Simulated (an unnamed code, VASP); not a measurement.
## Two plane-wave programs on CaO

Contents of POSCAR:

```
CaO
1.0
    3.8813170469      0.0000000000      0.0000000000
   -1.9406585234      3.3613191627      0.0000000000
    0.0000000000      0.0000000000      4.6511829651
Ca O
2 2
Direct
    0.3333333333      0.6666666667     -0.0625000000
    0.6666666667      0.3333333333      0.4375000000
    0.3333333333      0.6666666667      0.4375000000
    0.6666666667      0.3333333333      0.9375000000
```

Contents of INCAR.step1:

```
PREC = Accurate ; ENCUT = 520
EDIFF = 1E-5 ; ISMEAR = 0
SIGMA = 0.01 ; LREAL = F
LASPH = T ; NELM = 100
ALGO = Normal ; ISIF = 2
LWAVE = T ; NBANDS = 24
GGA = PE ; KPAR = 4
```

The input INCAR.step2:

```
PREC = Accurate ; ENCUT = 520
EDIFF = 1E-6 ; ISMEAR = 0
SIGMA = 0.01 ; LREAL = F
LASPH = T ; NELM = 100
ALGO = Normal ; ISIF = 2
LWAVE = F ; LCHARG = T
GGA = PE ; LHFCALC = T
HFSCREEN = 0.2079 ; PRECFOCK = Normal
LVHAR = T ; NBANDS = 24
ISTART = 1 ; KPAR = 4
```

Contents of KPOINTS:

```
regular mesh
0
Gamma
  6 6 4
```

Input for the unnamed code:

```yaml
crystal:
  lattice:
    - [3.8813170469, 0.0, 0.0]
    - [-1.9406585234, 3.3613191627, 0.0]
    - [0.0, 0.0, 4.6511829651]
  atoms:
    - { symbol: Ca, position: [0.3333333333, 0.6666666667, -0.0625] }
    - { symbol: Ca, position: [0.6666666667, 0.3333333333, 0.4375] }
    - { symbol: O, position: [0.3333333333, 0.6666666667, 0.4375] }
    - { symbol: O, position: [0.6666666667, 0.3333333333, 0.9375] }
kpoints:
  mp_grid: { grid: [6, 6, 4] }
  band_path:
    path:
      - [0.0, 0.0, 0.0]
      - [0.5, 0.0, 0.0]
      - [0.3333333333, 0.3333333333, 0.0]
      - [0.0, 0.0, 0.5]
      - [0.5, 0.0, 0.5]
      - [0.3333333333, 0.3333333333, 0.5]
    npoints: 1
hamiltonian:
  xc: hse06
scf:
  occupations: { method: fixed }
  n_extra_bands: 5
output:
  forces: true
  stress: true
  eigenvalues: true
  write_density: true
  write_potential: true
  elf: true
  volumetric_format: npy
```

Change from the starting cell: hydrostatic strain -2.5%.

Alike in both runs: task single point; functional HSE06; k mesh 6 × 6 × 4; no spin polarisation.

```csv
,VASP,unnamed code
version,VASP 6.6.1,unnamed code
potentials or method,"VASP PAW PBE potentials, release 64 (Ca_sv, O)","plane waves, PAW"
plane-wave cutoff (eV),520,420
occupations,"gaussian, width 0.01 eV",fixed
valence electrons in the cell,32,32
```

The unnamed code gave:

| Property | Result |
| --- | --- |
| gap on the k mesh at the Fermi level (eV) | 4.88 |
| pressure (GPa) | 8.5 |
| traceless stress, the component that is largest in VASP (GPa) | 0.63 |

Problem. Estimate VASP's values.

Solution. gap on the k mesh at the Fermi level (eV): 4.86; pressure (GPa): 9.3; traceless stress, the component that is largest in VASP (GPa): 0.68.

The unnamed code's warnings: stress exchange threshold loose, stress scf threshold loose.

Run times:

- unnamed code: 15 s of wall time on 4 threads of an Intel Xeon 6975P-C (Granite Rapids), started by `dft run input.yaml --threads 4 --pin off --max-ram 4608MiB --backend cpu --events-out ev --progress --plain --runs-dir out`.

Each run was timed once on a shared host, so it is rough. A time includes anything else that the run computed. The unnamed code was a development build. These times show the scale of the cost.
